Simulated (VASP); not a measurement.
**C: single point with PBE**

The system is C, a slab with vacuum.

```xyz
18
Lattice="7.3980 0.0000 0.0000 -3.6990 6.4069 0.0000 0.0000 0.0000 12.0000" Properties=species:S:1:pos:R:3 pbc="T T T"
C     0.0442    0.0267    1.0509
C     1.2832    0.7194    0.9592
C    -1.2322    2.1492    1.0044
C     0.0007    2.8231    1.0025
C    -2.4700    4.3017    1.0991
C    -1.2328    4.9903    1.0294
C     2.4893    0.0152    0.9854
C     3.6987    0.6763    1.0208
C     1.2282    2.1480    0.9525
C     2.4610    2.8367    1.0028
C    -0.0202    4.2884    1.0637
C     1.2181    4.9558    1.0476
C     4.9675    0.0116    1.0222
C     6.2026    0.7164    1.0290
C     3.6909    2.1361    1.0787
C     4.9037    2.8294    1.0445
C     2.4635    4.2907    1.0622
C     3.6671    5.0042    1.0551
```

| Item | Value |
| --- | --- |
| Program | VASP 6.6.1 |
| Task | single point |
| Functional | PBE |
| Potentials or basis | VASP PAW PBE potentials, release 64 (C) |
| Cutoff | 520 eV |
| k mesh | 2 × 2 × 1 |
| Occupations | fermi-dirac, width 0.02 eV |
| Spin | no spin polarisation |

```
Largest force : 2.431 eV/Å
```

Forces in eV/Å, atoms in the order of the input:
```
C   -0.604 -0.036 -0.523
C   -1.654 -0.141  0.397
C   -0.324 -0.310  0.191
C   -0.787  1.621  0.073
C   -0.740 -0.945 -0.859
C   -0.789 -0.282  0.369
C   -0.241 -0.830  0.090
C    1.740  1.697  0.028
C    0.972 -0.201  0.255
C    0.111  0.798  0.493
C    0.889 -1.257 -0.465
C    0.494  1.525  0.003
C   -0.805 -0.825  0.252
C   -0.748 -0.032 -0.098
C   -0.260 -0.716 -0.794
C    1.266  1.338  0.486
C   -0.490 -1.024 -0.354
C    1.971 -0.381  0.456
```

Run time: 4.4 min on 1 thread of Intel(R) Xeon(R) Processor (Emerald Rapids) (shared host), peak memory 0.58 GiB.

Caveat: the k points lie up to 0.49 Å⁻¹ apart; there is no dipole correction, which matters where the two faces differ.
